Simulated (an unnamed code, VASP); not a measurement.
# Two plane-wave programs on SbBr

```
Sb Br
1.0
     4.27591    0.00000    0.00000
     0.00000    4.27591    0.00000
     0.00000    0.00000    4.27591
Sb Br
1 1
Direct
  0.50000 0.50000 0.50000
  0.00000 0.00000 0.00000
```

Alike in both runs: task single point; functional PBE; k mesh 4 × 4 × 4; occupations gaussian, width 0.1 eV; no spin polarisation.

```csv
,VASP,unnamed code
version,VASP 6.6.1,unnamed code
potentials or method,"VASP PAW PBE potentials, release 64 (Sb, Br)","scalar-relativistic, plane waves, PAW"
plane-wave cutoff (eV),500,420
valence electrons in the cell,12,22
```

```tsv
	VASP	unnamed code	unnamed code less VASP
gap on the k mesh at the Fermi level (eV)	none	none	-
pressure (GPa)	-6.6	-6.6	+0.02
```

A gap of «none» marks a metal or a gap that the smearing closes. VASP's potentials hold 12 valence electrons a cell and the unnamed code's 22, so a difference there can come from the potentials and not from the codes.

The k mesh is coarse, so the values compare programs but aren't converged. Neither program's run includes spin-orbit coupling.

Time and hardware:

- unnamed code: 2.6 s of wall time on 1 thread of an AMD EPYC 7571, started by `dft run input.yaml --threads 1 --pin off --max-ram 2560MiB --backend cpu --events-out ev --progress --plain --runs-dir out`.

Each time is that of a single run on a shared host, so it is rough. A time includes anything else that the run computed. The unnamed code was a development build. These times show the scale of the cost.
